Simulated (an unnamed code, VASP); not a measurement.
## One calculation of V, two programs

INCAR

```
SYSTEM = V
PREC = Accurate
ENCUT = 600
EDIFF = 1E-6
ISMEAR = 0
SIGMA = 0.1
LREAL = .FALSE.
LASPH = .TRUE.
NELM = 150
ALGO = Fast
ISIF = 3
LWAVE = .FALSE.
LCHARG = .FALSE.
ISPIN = 2
MAGMOM = 0.39 0.17 0.17
LORBIT = 11
LMAXMIX = 4
GGA = PS
IBRION = 2
NSW = 80
EDIFFG = -0.05
```

KPOINTS

```
regular mesh
0
G
  6 6 8
  0 0 0
```

File POSCAR:

```
V
1.0
    4.3780858438      0.0000000000      0.0000000000
   -2.1890429219      3.7915335607      0.0000000000
    0.0000000000      0.0000000000      2.7137478900
V
3
Direct
    0.0000000000      0.0000000000      0.0000000000
    0.3333333333      0.6666666667      0.5000000000
    0.6666666667      0.3333333333      0.5000000000
```

Input for the unnamed code:

```yaml
crystal:
  lattice:
    - [4.3780858438, 0.0, 0.0]
    - [-2.1890429219, 3.7915335607, 0.0]
    - [0.0, 0.0, 2.71374789]
  atoms:
    - { symbol: V, position: [0.0, 0.0, 0.0], spin: 0.39 }
    - { symbol: V, position: [0.3333333333, 0.6666666667, 0.5], spin: 0.17 }
    - { symbol: V, position: [0.6666666667, 0.3333333333, 0.5], spin: 0.17 }
basis:
  ecutwfc: 420
kpoints:
  mp_grid: { grid: [6, 6, 8] }
hamiltonian:
  xc: pbesol
scf:
  occupations: { method: gaussian, width: 0.1 }
output:
  forces: true
  stress: true
  eigenvalues: true
  populations: true
magnetization:
  spin_polarized: true
relax:
  adjacent_minimum: "off"
  f_tol: 0.05
  max_steps: 60
  cell: { stress_tol: 0.5 }
```

Alike in both runs: task relaxation of cell and atoms; functional PBEsol; k mesh 6 × 6 × 8; occupations gaussian, width 0.1 eV; collinear spin.

|  | VASP | unnamed code |
| --- | --- | --- |
| version | VASP 6.6.1 | unnamed code |
| potentials or method | VASP PAW PBE potentials, release 64 (V_sv) | scalar-relativistic, plane waves, PAW |
| plane-wave cutoff (eV) | 600 | 420 |
| valence electrons in the cell | 39 | 39 |

```csv
,VASP,unnamed code,unnamed code less VASP
"gap on the k mesh at the Fermi level, each at its own relaxed structure (eV)",none,none,-
net moment per atom (μB),0.00,0.00,0.000
relaxed volume (Å³/atom),13.13,13.12,-0.017
relaxed length of the cell vector where the two differ most in proportion (Å),2.346,2.344,-0.0023
```

VASP's potentials were made for PBE, not for PBEsol. A gap of «none» marks a metal or a gap that the smearing closes. The unnamed code's warnings: seeded moment not kept.

Cost of the runs:

|  | unnamed code | VASP |
| --- | --- | --- |
| wall time | 17 s | not given |
| run on | 1 thread | 1 core |
| processor | AMD EPYC 9R45 (Zen 5) | Intel Xeon Platinum 8488C (Sapphire Rapids) |
| launch command | `dft run input.yaml --threads 1 --pin off --max-ram 2560MiB --backend cpu --events-out ev --progress --plain --runs-dir out` | `mpirun -np 1 vasp_std > vasp.out` |

Each run was timed once on a shared host, so it is rough. The unnamed code's time covers its whole relaxation, of 7 steps. The unnamed code was a development build.
